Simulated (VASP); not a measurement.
A run of VASP 6.6.1:

The input POSCAR:

```
Ga2AsP
1.0
    7.8626560021      0.0000000000      0.0000000000
    0.0000000000      7.8626560021      0.0000000000
    0.0000000000      0.0000000000      5.5531814462
P Ga As
4 8 4
Direct
    0.0007637368      0.0095929416     -0.0009012852
    0.0005766499      0.5026188350     -0.0045638703
    0.5090727610      0.0073824926      0.0161017609
    0.4990337869      0.4986949701      0.0009835803
    0.0037753146      0.2529952982      0.7543212914
    0.2482279524      0.0008041812      0.2442491774
   -0.0053370006      0.7511938712      0.7562111991
    0.2492249438      0.5005664751      0.2384528604
    0.4980287830      0.2455322984      0.7598021136
    0.7564785994      0.0001078516      0.2450136040
    0.5016288388      0.7415318689      0.7567035294
    0.7466189540      0.4993949880      0.2414360152
    0.2467072195      0.2557269451      0.4995284283
    0.2510132708      0.7470948746      0.5047951390
    0.7512235049      0.2521083206      0.4996775320
    0.7484102062      0.7448357143      0.4947409024
```

INCAR.step1

```
PREC     = Accurate       # precision mode
ENCUT    = 520            # plane-wave cutoff, eV
ISMEAR   = -1             # smearing method
SIGMA    = 0.02           # smearing width, eV
LREAL    = Auto         
LASPH    = T              # aspherical terms in the spheres
NELM     = 100            # most SCF steps
NBANDS   = 86             # bands
GGA      = PE             # functional
ALGO     = Normal         # electronic algorithm
EDIFF    = 1E-4           # SCF threshold, eV
LWAVE    = T              # write WAVECAR
LCHARG   = F              # write CHGCAR
```

INCAR.step2

```
PREC     = Accurate       # precision mode
ENCUT    = 520            # plane-wave cutoff, eV
EDIFF    = 1E-6           # SCF threshold, eV
ISMEAR   = -1             # smearing method
SIGMA    = 0.02           # smearing width, eV
LREAL    = Auto         
LASPH    = T              # aspherical terms in the spheres
NELM     = 100            # most SCF steps
ALGO     = Normal         # electronic algorithm
ISIF     = 2              # what is computed and relaxed
LWAVE    = F              # write WAVECAR
LCHARG   = F              # write CHGCAR
METAGGA  = R2SCAN         # meta-GGA
LMIXTAU  = T            
NBANDS   = 86             # bands
ISTART   = 1
```

The input KPOINTS:

```
Automatic mesh
0
Gamma
  2 2 2
```

Potentials or basis: VASP PAW PBE potentials, release 64 (P, Ga_d, As).

The run is started by

```sh
$ cat potpaw_PBE.64/P/POTCAR potpaw_PBE.64/Ga_d/POTCAR potpaw_PBE.64/As/POTCAR > POTCAR
$ cp INCAR.step1 INCAR
$ mpirun -np 1 vasp_std > vasp.out
$ cp INCAR.step2 INCAR
$ mpirun -np 1 vasp_std > vasp.out
```

Hardware: 1 thread of Intel Xeon 8259CL, with other jobs on the host.

Problem. Estimate the wall time of this run.

Solution. It took 38 min on 1 thread of Intel Xeon 8259CL, on a shared host, peak memory 0.51 GiB. Counts: k points 8.
